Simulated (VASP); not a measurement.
# BN (P6_3/mmc) in VASP: notebook

Runs on BN. Level: PBE. Tasks: single point, relaxation of cell and atoms, relaxation of shape and atoms at fixed volume.

All numbers are computed with VASP 6.6.1; they aren't measurements. Logs are shortened: lines on timing, memory, paths and dates and some standing lists are left out, and cuts for length are marked.

## 1. The cell of the first run

The structure is hexagonal, space group P6_3/mmc (No. 194). Conventional cell: a = 2.512 Å, b = 2.512 Å, c = 8.223 Å, α = 90.00°, β = 90.00°, γ = 120.00°. Within 1.9 Å of B (site symmetry -6m2) lie 3 N at 1.45 Å. Within 1.9 Å of N (site symmetry -6m2) lie 3 B at 1.45 Å.

## 2. Single point, PBE (11.23 Å³/atom)

Contents of INCAR:

```
PREC = Accurate ; ENCUT = 600
EDIFF = 1E-6 ; ISMEAR = 0
SIGMA = 0.02 ; LREAL = False
LASPH = True ; NELM = 120
ALGO = Normal ; ISIF = 2
LWAVE = False ; LCHARG = True
GGA = PE ; LELF = True
LVHAR = True ; NBANDS = 16
GGA_COMPAT = False
```

Contents of KPOINTS:

```
Automatic mesh
0
Gamma
  12 12 4
```

Contents of POSCAR:

```
BN
1.0
    2.5119065324      0.0000000000      0.0000000000
   -1.2559532662      2.1753748690      0.0000000000
    0.0000000000      0.0000000000      8.2225928259
B N
2 2
Direct
    0.3333333333      0.6666666667      0.2500000000
    0.6666666667      0.3333333333      0.7500000000
    0.3333333333      0.6666666667      0.7500000000
    0.6666666667      0.3333333333      0.2500000000
```

Potentials or basis: VASP PAW PBE potentials, release 64 (B, N).

Run with:

```console
> cat potpaw_PBE.64/B/POTCAR potpaw_PBE.64/N/POTCAR > POTCAR
> mpirun -np 1 vasp_std > vasp.out
```

OUTCAR:

```text
PREC = Accurate
   ENCUT = 600
   EDIFF = 1E-6
   ISMEAR = 0
   LREAL = False
   LASPH = True
   NELM = 120
   ISIF = 2
   GGA = PE

 ion  position               nearest neighbor table
   1  0.333  0.667  0.250-   4 1.45   4 1.45   4 1.45
   2  0.667  0.333  0.750-   3 1.45   3 1.45   3 1.45
   3  0.333  0.667  0.750-   2 1.45   2 1.45   2 1.45
   4  0.667  0.333  0.250-   1 1.45   1 1.45   1 1.45

  LATTYP: Found a hexagonal cell.
 ALAT       =     2.5119065324
 C/A-ratio  =     3.2734469694

  Lattice vectors:

 A1 = (   2.5119065324,   0.0000000000,   0.0000000000)
 A2 = (  -1.2559532662,   2.1753748690,   0.0000000000)
 A3 = (   0.0000000000,   0.0000000000,   8.2225928259)

Analysis of symmetry for initial positions (statically):
=====================================================================
 Subroutine PRICEL returns:
 Original cell was already a primitive cell.

 Routine SETGRP: Setting up the symmetry group for a
 hexagonal supercell.

 Subroutine GETGRP returns: Found 24 space group operations
 (whereof 12 operations were pure point group operations)
 out of a pool of 24 trial point group operations.

The static configuration has the point symmetry D_3d.
 The point group associated with its full space group is D_6h.

Analysis of symmetry for dynamics (positions and initial velocities):
=====================================================================
 Subroutine PRICEL returns:
 Original cell was already a primitive cell.

 Routine SETGRP: Setting up the symmetry group for a
 hexagonal supercell.

 Subroutine GETGRP returns: Found 24 space group operations
 (whereof 12 operations were pure point group operations)
 out of a pool of 24 trial point group operations.

The dynamic configuration has the point symmetry D_3d.
 The point group associated with its full space group is D_6h.

 Subroutine INISYM returns: Found 24 space group operations
 (whereof 12 operations are pure point group operations),
 and found     1 'primitive' translations

----------------------------------------------------------------------------------------

                                     Primitive cell

  volume of cell :      44.9310

  direct lattice vectors                    reciprocal lattice vectors
     2.511906532  0.000000000  0.000000000     0.398103985  0.229845443  0.000000000
    -1.255953266  2.175374869  0.000000000     0.000000000  0.459690886  0.000000000
     0.000000000  0.000000000  8.222592826     0.000000000  0.000000000  0.121616140

  length of vectors
     2.511906532  2.511906532  8.222592826     0.459690886  0.459690886  0.121616140

  position of ions in fractional coordinates (direct lattice)
     0.333333333  0.666666667  0.250000000
     0.666666667  0.333333333  0.750000000
     0.333333333  0.666666667  0.750000000
     0.666666667  0.333333333  0.250000000

  ion indices of the primitive-cell ions
   primitive index   ion index
                 1           1
                 2           2
                 3           3
                 4           4

----------------------------------------------------------------------------------------

 KPOINTS: Automatic mesh

Automatic generation of k-mesh.
 Grid dimensions read from file:
 generate k-points for:   12   12    4

 Generating k-lattice:

  Cartesian coordinates                     Fractional coordinates (reciprocal lattice)
     0.033175332  0.019153787  0.000000000     0.083333333  0.000000000  0.000000000
     0.000000000  0.038307574  0.000000000     0.000000000  0.083333333  0.000000000
     0.000000000  0.000000000  0.030404035     0.000000000  0.000000000  0.250000000

  Length of vectors
     0.038307574  0.038307574  0.030404035

  Shift w.r.t. Gamma in fractional coordinates (k-lattice)
     0.000000000  0.000000000  0.000000000

 Subroutine IBZKPT returns following result:
 ===========================================

 Found     57 irreducible k-points:

 Following reciprocal coordinates:
            Coordinates               Weight
  0.000000  0.000000  0.000000      1.000000
  0.083333 -0.000000  0.000000      6.000000
  0.166667  0.000000  0.000000      6.000000
  0.250000  0.000000  0.000000      6.000000
  0.333333  0.000000  0.000000      6.000000
  0.416667  0.000000  0.000000      6.000000
[... 16 lines left out ...]
  0.250000  0.000000  0.250000     12.000000
  0.333333  0.000000  0.250000     12.000000
 [... further k-points ...]
   k-points           NKPTS =     57   k-points in BZ     NKDIM =     57   number of bands    NBANDS=     16
   number of dos      NEDOS =    301   number of ions     NIONS =      4
   total plane-waves  NPLWV =  28000
   dimension x,y,z NGX =    20 NGY =   20 NGZ =   70
   dimension x,y,z NGXF=    40 NGYF=   40 NGZF=  140
   ions per type =               2   2
   NGX,Y,Z   is equivalent  to a cutoff of  13.24, 13.24, 14.15 a.u.
   NGXF,Y,Z  is equivalent  to a cutoff of  26.47, 26.47, 28.31 a.u.
 SYSTEM =  unknown system
   PREC   = accura    normal or accurate (medium, high low for compatibility)
   ISTART =      0    job   : 0-new  1-cont  2-samecut
   ICHARG =      2    charge: 1-file 2-atom 10-const
   ISPIN  =      1    spin polarized calculation?
   LNONCOLLINEAR =      F non collinear calculations
   LSORBIT =      F    spin-orbit coupling
   LASPH  =      T    aspherical Exc in radial PAW
   ENCUT  =  600.0 eV  44.10 Ry    6.64 a.u.   5.02  5.02 16.42*2*pi/ulx,y,z
   NELM   =    120;   NELMIN=  2; NELMDL= -5     # of ELM steps
   EDIFF  = 0.1E-05   stopping-criterion for ELM
   LREAL  =      F    real-space projection
[... 7 lines left out ...]
   TEBEG  =    0.0;   TEEND  =   0.0 temperature during run
   PSTRESS=    0.0 pullay stress
   NELECT =      16.0000    total number of electrons
   NUPDOWN=      -1.0000    fix difference up-down
   EMIN   =  10.00;   EMAX   =-10.00  energy-range for DOS
   EFERMI =   0.00;   METHOD = LEGACY
   ISMEAR =     0;   SIGMA  =   0.02  broadening in eV -4-tet -1-fermi 0-gaus
   EFERMI_NEDOS =   21; number of points for ismear=-14 and -15
   IALGO  =     38    algorithm
   IMIX   =      4    mixing-type and parameters
     AMIX     =   0.40;   BMIX     =  1.00
     AMIX_MAG =   1.60;   BMIX_MAG =  1.00
  volume/ion in A,a.u.               =      11.23        75.80
  Fermi-wavevector in a.u.,A,eV,Ry     =   1.160378  2.192796 18.319923  1.346476
  Thomas-Fermi vector in A             =   2.296961
   LORBIT       =      0    0 simple, 1 ext, 2 COOP (PROOUT), +10 PAW based schemes
   GGA     = PE    functional components
   LHFCALC =     F    Hartree Fock is set to
   AEXX    =    0.0000 exact exchange contribution
   IVDW    =     0    specifies the selected vdW correction
   LEPSILON=     F    determine dielectric tensor
   LRPA    =     F    only Hartree local field effects (RPA)
 non-spin polarized calculation
 Gauss-broadening in eV      SIGMA  =   0.02
  energy-cutoff  :      600.00
  volume of cell :       44.93
 maximum number of plane-waves:      1533
 NGX is ok and might be reduce to    20

 number of electron      16.0000001 magnetization

 Free energy of the ion-electron system (eV)
  ---------------------------------------------------
  ext. energy  EPLUGINS =         0.00000000
  ---------------------------------------------------
  free energy    TOTEN  =       -35.21349099 eV

  energy without entropy =      -35.21349099  energy(sigma->0) =      -35.21349099

 E-fermi :   0.8415     XC(G=0):  -8.6706

 val. band max:        0.6971539031   @ k =   0.3333   0.3333   0.5000
 cond. band min:       5.1255949970   @ k =   0.0000   0.0000   0.0000
 fundamental gap:      4.4284410939
 Fermi energy:         0.8415212908

 k-point     1 :       0.0000    0.0000    0.0000
  band No.  band energies     occupation
      1     -16.9385      2.00000
      2     -16.8916      2.00000
      3      -4.8213      2.00000
      4      -4.1610      2.00000
      5      -0.6522      2.00000
      6      -0.6522      2.00000
[... 8 lines left out ...]
     15      12.2217      0.00000
     16      13.1116      0.00000

 k-point     2 :       0.0833   -0.0000    0.0000
  band No.  band energies     occupation
      1     -16.8053      2.00000
      2     -16.7594      2.00000
      3      -4.6395      2.00000
      4      -3.9873      2.00000
      5      -1.2094      2.00000
      6      -1.2070      2.00000
[... 8 lines left out ...]
     15      12.7908      0.00000
     16      12.8084      0.00000

 k-point     3 :       0.1667    0.0000    0.0000
  band No.  band energies     occupation
      1     -16.4134      2.00000
      2     -16.3701      2.00000
      3      -4.1023      2.00000
      4      -3.4745      2.00000
      5      -2.6156      2.00000
      6      -2.6096      2.00000
[... 8 lines left out ...]
     15      13.6080      0.00000
     16      14.3838      0.00000

 k-point     4 :       0.2500    0.0000    0.0000
  band No.  band energies     occupation
      1     -15.7897      2.00000
      2     -15.7511      2.00000
      3      -4.3917      2.00000
      4      -4.3866      2.00000
      5      -3.2375      2.00000
      6      -2.6551      2.00000
[... 8 lines left out ...]
     15      14.0142      0.00000
     16      16.6352      0.00000
[... 324 lines left out ...]
 k-point    22 :       0.1667    0.0000    0.2500
  band No.  band energies     occupation
      1     -16.4071      2.00000
      2     -16.3765      2.00000
      3      -4.0190      2.00000
      4      -3.5769      2.00000
      5      -2.6132      2.00000
      6      -2.6094      2.00000
[... 8 lines left out ...]
     15      14.3865      0.00000
     16      14.3997      0.00000

 k-point    23 :       0.2500    0.0000    0.2500
  band No.  band energies     occupation
      1     -15.7841      2.00000
      2     -15.7568      2.00000
      3      -4.3916      2.00000
      4      -4.3880      2.00000
      5      -3.1581      2.00000
      6      -2.7474      2.00000
[... 8 lines left out ...]
     15      15.1058      0.00000
     16      16.6378      0.00000

 k-point    24 :       0.3333    0.0000    0.2500
  band No.  band energies     occupation
      1     -14.9986      2.00000
      2     -14.9762      2.00000
      3      -6.1597      2.00000
      4      -6.1543      2.00000
      5      -2.8757      2.00000
      6      -2.8712      2.00000
[... 8 lines left out ...]
     15      16.0847      0.00000
     16      18.2324      0.00000

 [... further k-points ...]

------------------------ aborting loop because EDIFF is reached ----------------------------------------

  FORCE on cell =-STRESS in cart. coord.  units (eV):
  Direction    XX          YY          ZZ          XY          YZ          ZX
  --------------------------------------------------------------------------------------
  -------------------------------------------------------------------------------------
  Total        0.0162718      0.0162718     -0.0357563      0.0000000      0.0000000      0.0000000
  in kB        0.5802291      0.5802291     -1.2750188      0.0000000      0.0000000      0.0000000
  external PRESSURE =      -0.0381869 kB  Pullay stress =       0.0000000 kB

 VOLUME and BASIS-vectors are now :
 -----------------------------------------------------------------------------
  energy-cutoff  :      600.00
  volume of cell :       44.93
      direct lattice vectors                 reciprocal lattice vectors
     2.511906532  0.000000000  0.000000000     0.398103985  0.229845443  0.000000000
    -1.255953266  2.175374869  0.000000000     0.000000000  0.459690886  0.000000000
     0.000000000  0.000000000  8.222592826     0.000000000  0.000000000  0.121616140

 POSITION                                       TOTAL-FORCE (eV/Angst)
 -----------------------------------------------------------------------------------
     -0.00000      1.45025      2.05565         0.000000      0.000000      0.000000
      1.25595      0.72512      6.16694        -0.000000     -0.000000      0.000000
     -0.00000      1.45025      6.16694         0.000000      0.000000      0.000000
      1.25595      0.72512      2.05565         0.000000     -0.000000      0.000000
 -----------------------------------------------------------------------------------
    total drift:                               -0.000000      0.000000      0.000000

  FREE ENERGIE OF THE ION-ELECTRON SYSTEM (eV)
  ---------------------------------------------------
  free  energy   TOTEN  =       -35.2134909922 eV

  energy  without entropy=      -35.2134909922  energy(sigma->0) =      -35.21349099
```

Run time: 39 s. Hardware: 1 thread of Intel Xeon 8481C, shared host; peak memory 0.19 GiB.

Results:

- Free energy: -35.2135 eV
- Pressure: 0.0 GPa
- Band gap on the k mesh: 4.43 eV (least direct gap 4.66 eV)

Stress tensor (GPa, compression positive):
```
 0.06  0.00  0.00
 0.00  0.06  0.00
 0.00  0.00 -0.13
```

Caveat: this functional lacks dispersion, which binds layers or chains, so the pressure and a relaxed spacing across them are unreliable.

(Continued in part 2 of 2.)
